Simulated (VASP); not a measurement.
CrCoC6N6:

```
Cr Co C N
1.0
     0.00000    5.11550    5.11550
     5.11550    0.00000    5.11550
     5.11550    5.11550    0.00000
Cr Co C N
1 1 6 6
Direct
  0.00000 0.00000 0.00000
  0.50000 0.50000 0.50000
  0.81058 0.18942 0.18942
  0.18942 0.81058 0.18942
  0.18942 0.18942 0.81058
  0.18942 0.81058 0.81058
  0.81058 0.18942 0.81058
  0.81058 0.81058 0.18942
  0.69622 0.30378 0.30378
  0.30378 0.69622 0.30378
  0.30378 0.30378 0.69622
  0.30378 0.69622 0.69622
  0.69622 0.30378 0.69622
  0.69622 0.69622 0.30378
```

```yaml
Program: VASP 6.6.1
Task: relaxation of cell and atoms
Functional: PBE
Potentials_or_basis: VASP PAW PBE potentials, release 64 (Cr_pv, Co, C, N)
Cutoff: 600 eV
k_mesh: 4 × 4 × 4
Occupations: gaussian, width 0.1 eV
Spin: collinear spin, ferromagnetic start
Starting_moments: "[3.0, 3.0, 0.0, 0.0, 0.0, 0.0, 0.0, 0.0, 0.0, 0.0, 0.0, 0.0, 0.0, 0.0] μB"
```

At the start: pressure -0.8 GPa; volume 19.12 Å³/atom.

**Question.** Where does the relaxation end?

**Answer.** Over 6 steps the energy falls by 79.2 meV/atom and the volume is 18.68 Å³/atom (-2.3 %); space group Fm-3m (No. 225, to 0.1 Å) before and after; moment 3.00 μB per cell.

The path:
```
step  energy change (eV)  largest force (eV/Å)  pressure (GPa)  volume (Å³)
   1              0.0000                1.4652           -0.82       267.73
   2             -0.9048                1.0702           -0.51       263.96
   3             -1.1001                0.6170            0.60       261.20
   4             -1.1011                0.5889            0.49       261.39
   5              0.0756                6.2915           -7.05       263.21
   6             -1.1091                0.0206           -0.19       261.52
```

Final structure:
```yaml
crystal:
  lattice:
    - [0.00000, 5.07565, 5.07565]
    - [5.07565, 0.00000, 5.07565]
    - [5.07565, 5.07565, 0.00000]
  atoms:
    - { symbol: Cr, position: [0.00000, 0.00000, 0.00000] }
    - { symbol: Co, position: [0.50000, 0.50000, 0.50000] }
    - { symbol: C, position: [0.79918, 0.20082, 0.20082] }
    - { symbol: C, position: [0.20082, 0.79918, 0.20082] }
    - { symbol: C, position: [0.20082, 0.20082, 0.79918] }
    - { symbol: C, position: [0.20082, 0.79918, 0.79918] }
    - { symbol: C, position: [0.79918, 0.20082, 0.79918] }
    - { symbol: C, position: [0.79918, 0.79918, 0.20082] }
    - { symbol: N, position: [0.68420, 0.31580, 0.31580] }
    - { symbol: N, position: [0.31580, 0.68420, 0.31580] }
    - { symbol: N, position: [0.31580, 0.31580, 0.68420] }
    - { symbol: N, position: [0.31580, 0.68420, 0.68420] }
    - { symbol: N, position: [0.68420, 0.31580, 0.68420] }
    - { symbol: N, position: [0.68420, 0.68420, 0.31580] }
```

Timing: the PBE cell relaxation behind this (14 atoms in its input) needed 17 min of wall time on 4 MPI ranks of virtual AMD Turin. The command was `mpirun -np 4 vasp_std > vasp.out`. The host was shared with other jobs.
